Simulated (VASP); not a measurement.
# Na (Im-3m) in VASP: single point with revPBE

Aim: the single point of Na with revPBE.

Everything below comes from runs of VASP 6.6.1. Logs are shortened: lines on timing, memory, paths and dates and some standing lists are left out, and cuts for length are marked.

## Step 1: The cell of the first run

It takes space group Im-3m (No. 229, cubic). The conventional cell has a = 4.283 Å, b = 4.283 Å, c = 4.283 Å, α = 90.00°, β = 90.00°, γ = 90.00°. Na (site symmetry m-3m) has 14 Na at 3.71 to 4.28 Å within 4.9 Å.

## Step 2: Single point, revPBE, non-collinear spin, zero start, spin-orbit coupling

Input file INCAR:

```
PREC = Accurate
ENCUT = 500
EDIFF = 1E-6
ISMEAR = -1
SIGMA = 0.1
LREAL = False
LASPH = True
NELM = 200
ALGO = Normal
ISIF = 2
LWAVE = False
LCHARG = False
LNONCOLLINEAR = True
MAGMOM = 0 0 0
LORBIT = 11
LSORBIT = True
GGA_COMPAT = False
LORBMOM = True
GGA = RE
NBANDS = 18
```

Input file KPOINTS:

```
Automatic mesh
0
Gamma
  10 10 10
```

Input file POSCAR:

```
Na
1.0
   -2.1416585443      2.1416585443      2.1416585443
    2.1416585443     -2.1416585443      2.1416585443
    2.1416585443      2.1416585443     -2.1416585443
Na
1
Direct
    0.0000000000      0.0000000000      0.0000000000
```

Potentials or basis: VASP PAW PBE potentials, release 64 (Na_pv).

Launch:

```sh
> cat potpaw_PBE.64/Na_pv/POTCAR > POTCAR
> mpirun -np 1 vasp_ncl > vasp.out
```

OUTCAR:

```text
PREC = Accurate
   ENCUT = 500
   EDIFF = 1E-6
   ISMEAR = -1
   LREAL = False
   LASPH = True
   NELM = 200
   ISIF = 2
   LNONCOLLINEAR = True
   LORBIT = 11
   LSORBIT = True
   GGA = RE

 ion  position               nearest neighbor table
   1  0.000  0.000  0.000-

  LATTYP: Found a body centered cubic cell.
 ALAT       =     4.2833170886

  Lattice vectors:

 A1 = (  -2.1416585443,   2.1416585443,   2.1416585443)
 A2 = (   2.1416585443,  -2.1416585443,   2.1416585443)
 A3 = (   2.1416585443,   2.1416585443,  -2.1416585443)

Analysis of symmetry for initial positions (statically):
=====================================================================
 Subroutine PRICEL returns:
 Original cell was already a primitive cell.

 Routine SETGRP: Setting up the symmetry group for a
 body centered cubic supercell.

 Subroutine GETGRP returns: Found 48 space group operations
 (whereof 48 operations were pure point group operations)
 out of a pool of 48 trial point group operations.

The static configuration has the point symmetry O_h .

Analysis of symmetry for dynamics (positions and initial velocities):
=====================================================================
 Subroutine PRICEL returns:
 Original cell was already a primitive cell.

 Routine SETGRP: Setting up the symmetry group for a
 body centered cubic supercell.

 Subroutine GETGRP returns: Found 48 space group operations
 (whereof 48 operations were pure point group operations)
 out of a pool of 48 trial point group operations.

The dynamic configuration has the point symmetry O_h .

Analysis of structural, dynamic, and magnetic symmetry:
=====================================================================
 Subroutine PRICEL returns:
 Original cell was already a primitive cell.

 Routine SETGRP: Setting up the symmetry group for a
 body centered cubic supercell.

 Subroutine GETGRP returns: Found 48 space group operations
 (whereof 48 operations were pure point group operations)
 out of a pool of 48 trial point group operations.

The overall configuration has the point symmetry O_h .

 Subroutine INISYM returns: Found 48 space group operations
 (whereof 48 operations are pure point group operations),
 and found     1 'primitive' translations

----------------------------------------------------------------------------------------

                                     Primitive cell

  volume of cell :      39.2926

[... 143 lines left out ...]
 k-point     1 :       0.0000    0.0000    0.0000
  band No.  band energies     occupation
      1     -24.8080      1.00000
      2     -24.8080      1.00000
      3     -24.6292      1.00000
      4     -24.6292      1.00000
      5     -24.6292      1.00000
      6     -24.6292      1.00000
[... 481 lines left out ...]
      5     -24.6336      1.00000
      6     -24.6336      1.00000
[... 10 lines left out ...]
     17      11.4094      0.00000
     18      11.4094      0.00000

 [... further k-points ...]

------------------------ aborting loop because EDIFF is reached ----------------------------------------

  FORCE on cell =-STRESS in cart. coord.  units (eV):
  Direction    XX          YY          ZZ          XY          YZ          ZX
  --------------------------------------------------------------------------------------
  -------------------------------------------------------------------------------------
  Total       -0.0104239     -0.0104239     -0.0104239      0.0000000     -0.0000000      0.0000000
  in kB       -0.4250408     -0.4250408     -0.4250408      0.0000000     -0.0000000      0.0000000
  external PRESSURE =      -0.4250408 kB  Pullay stress =       0.0000000 kB

 VOLUME and BASIS-vectors are now :
 -----------------------------------------------------------------------------
  energy-cutoff  :      500.00
  volume of cell :       39.29
      direct lattice vectors                 reciprocal lattice vectors
    -2.141658544  2.141658544  2.141658544     0.000000000  0.233463920  0.233463920
     2.141658544 -2.141658544  2.141658544     0.233463920  0.000000000  0.233463920
     2.141658544  2.141658544 -2.141658544     0.233463920  0.233463920  0.000000000

 POSITION                                       TOTAL-FORCE (eV/Angst)
 -----------------------------------------------------------------------------------
      0.00000      0.00000      0.00000         0.000000      0.000000      0.000000
 -----------------------------------------------------------------------------------
    total drift:                               -0.000000     -0.000000     -0.000000

  FREE ENERGIE OF THE ION-ELECTRON SYSTEM (eV)
  ---------------------------------------------------
  free  energy   TOTEN  =        -1.2087607346 eV

  energy  without entropy=       -1.1899704492  energy(sigma->0) =       -1.19936559

 orbital moment (x)

 # of ion     p       tot
 --------------------------------
  1         0.000   0.000
 --------------------------------
            0.000   0.000

 orbital moment (y)

 # of ion     p       tot
 --------------------------------
  1         0.000   0.000
 --------------------------------
            0.000   0.000

 orbital moment (z)

 # of ion     p       tot
 --------------------------------
  1         0.000   0.000
 --------------------------------
            0.000   0.000

 Spin-Orbit-Coupling matrix elements

 Ion:    1  E_soc:     -0.0007279
 l=   1
     0.0000000    -0.0001213    -0.0001213
    -0.0001213     0.0000000    -0.0001213
    -0.0001213    -0.0001213     0.0000000
 l=   2
     0.0000000     0.0000000     0.0000000     0.0000000     0.0000000
     0.0000000     0.0000000     0.0000000     0.0000000     0.0000000
     0.0000000     0.0000000     0.0000000     0.0000000     0.0000000
     0.0000000     0.0000000     0.0000000     0.0000000     0.0000000
     0.0000000     0.0000000     0.0000000     0.0000000     0.0000000
 l=   3
     0.0000000     0.0000000     0.0000000     0.0000000     0.0000000     0.0000000     0.0000000
     0.0000000     0.0000000     0.0000000     0.0000000     0.0000000     0.0000000     0.0000000
     0.0000000     0.0000000     0.0000000     0.0000000     0.0000000     0.0000000     0.0000000
     0.0000000     0.0000000     0.0000000     0.0000000     0.0000000     0.0000000     0.0000000
     0.0000000     0.0000000     0.0000000     0.0000000     0.0000000     0.0000000     0.0000000
     0.0000000     0.0000000     0.0000000     0.0000000     0.0000000     0.0000000     0.0000000
     0.0000000     0.0000000     0.0000000     0.0000000     0.0000000     0.0000000     0.0000000

 total charge

# of ion       s       p       d       tot
------------------------------------------
    1        0.092   5.964   0.000   6.056

 magnetization (x)

# of ion       s       p       d       tot
------------------------------------------
    1       -0.000  -0.000   0.000  -0.000

 magnetization (y)

# of ion       s       p       d       tot
------------------------------------------
    1        0.000   0.000   0.000   0.000

 magnetization (z)

# of ion       s       p       d       tot
------------------------------------------
    1       -0.000  -0.000   0.000  -0.000
```

It took 46 s on 1 thread of Intel Xeon (Emerald Rapids), shared host; peak memory 0.24 GiB.

What came out:

```yaml
Free_energy: -1.2088 eV
Pressure: 0.0 GPa
Net_moment: 0.00 μB per cell
Valence_electrons_inside_the_program's_atomic_spheres: Na 6.06
```

Moments on the atoms (μB; x, y, z):
```
Na  0.00 0.00 0.00
```

Caveat: the PAW data sets were made with another functional, which shifts forces and pressure a little.
